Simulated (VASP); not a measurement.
## Ba7Ti8O24 (a cell with a defect): single point with PBE+D3(BJ)

The system is Ba7Ti8O24 (a cell with a defect).

```
CELL_PARAMETERS angstrom
8.07084 0.00000 0.00000
0.00000 8.07084 0.00000
0.00000 0.00000 8.07084
ATOMIC_POSITIONS crystal
Ba 0.00000 0.00000 0.00000
Ba 0.50000 0.00000 0.50000
Ba 0.00000 0.50000 0.00000
Ba 0.00000 0.50000 0.50000
Ba 0.50000 0.00000 0.00000
Ba 0.50000 0.50000 0.00000
Ba 0.50000 0.50000 0.50000
Ti 0.24464 0.24464 0.25536
Ti 0.24464 0.24464 0.74464
Ti 0.24464 0.75536 0.25536
Ti 0.24464 0.75536 0.74464
Ti 0.75536 0.24464 0.25536
Ti 0.75536 0.24464 0.74464
Ti 0.75536 0.75536 0.25536
Ti 0.75536 0.75536 0.74464
O 0.24924 0.24924 0.00000
O 0.00000 0.25309 0.24691
O 0.25309 0.00000 0.24691
O 0.25309 0.25309 0.50000
O 0.00000 0.25309 0.75309
O 0.25309 0.00000 0.75309
O 0.24924 0.75076 0.00000
O 0.00000 0.74691 0.24691
O 0.24924 0.50000 0.25076
O 0.25309 0.74691 0.50000
O 0.00000 0.74691 0.75309
O 0.24924 0.50000 0.74924
O 0.75076 0.24924 0.00000
O 0.50000 0.24924 0.25076
O 0.74691 0.00000 0.24691
O 0.74691 0.25309 0.50000
O 0.50000 0.24924 0.74924
O 0.74691 0.00000 0.75309
O 0.75076 0.75076 0.00000
O 0.50000 0.75076 0.25076
O 0.75076 0.50000 0.25076
O 0.74691 0.74691 0.50000
O 0.50000 0.75076 0.74924
O 0.75076 0.50000 0.74924
```

```
Program             : VASP 6.6.1
Task                : single point
Functional          : PBE
Dispersion          : D3(BJ)
Potentials or basis : VASP PAW PBE potentials, release 64 (Ba_sv, Ti_sv, O)
Cutoff              : 520 eV
k mesh              : 2 × 2 × 2
Occupations         : gaussian, width 0.05 eV
Spin                : no spin polarisation
```

```
Pressure                   : -4.8 GPa
Largest force              : 0.038 eV/Å
Band gap on the k mesh     : zero (bands 155 and 156 overlap by 0.49 eV)
Dispersion energy per atom : -0.239 eV
```

Forces in eV/Å, atoms in the order of the input:
```
Ba   0.000  0.000  0.000
Ba   0.000  0.000  0.000
Ba   0.000  0.000  0.000
Ba   0.000  0.000  0.000
Ba   0.000  0.000  0.000
Ba   0.000  0.000  0.000
Ba   0.000  0.000  0.000
Ti   0.015  0.015 -0.015
Ti   0.015  0.015  0.015
Ti   0.015 -0.015 -0.015
Ti   0.015 -0.015  0.015
Ti  -0.015  0.015 -0.015
Ti  -0.015  0.015  0.015
Ti  -0.015 -0.015 -0.015
Ti  -0.015 -0.015  0.015
O   -0.006 -0.006  0.000
O    0.000 -0.027  0.027
O   -0.027  0.000  0.027
O   -0.027 -0.027  0.000
O    0.000 -0.027 -0.027
O   -0.027  0.000 -0.027
O   -0.006  0.006  0.000
O    0.000  0.027  0.027
O   -0.006  0.000  0.006
O   -0.027  0.027  0.000
O    0.000  0.027 -0.027
O   -0.006  0.000 -0.006
O    0.006 -0.006  0.000
O    0.000 -0.006  0.006
O    0.027  0.000  0.027
O    0.027 -0.027  0.000
O    0.000 -0.006 -0.006
O    0.027  0.000 -0.027
O    0.006  0.006  0.000
O    0.000  0.006  0.006
O    0.006  0.000  0.006
O    0.027  0.027  0.000
O    0.000  0.006 -0.006
O    0.006  0.000 -0.006
```

Levels at points of the mesh, in eV from the Fermi level:
```
           k point  band 153  band 154  band 155  band 156  band 157  band 158
(0.00, 0.00, 0.00)      0.00      0.06      0.06      0.06      1.86      1.86
(0.50, 0.00, 0.00)     -0.35     -0.35      0.01      0.02      1.91      1.92
(0.50, 0.50, 0.00)     -0.38     -0.37     -0.37     -0.33      2.59      2.60
(0.50, 0.50, 0.50)     -0.43     -0.43     -0.43     -0.43      2.93      2.93
```

Run time: 28 min on 1 thread of Intel Xeon 8481C (shared host), peak memory 0.63 GiB.

Caveat: the k points lie up to 0.39 Å⁻¹ apart; spin-orbit coupling is left out, which moves the levels of the heavy elements; semilocal functionals often make such compounds metallic where correlation or magnetic order opens a gap, which also shifts bond lengths.
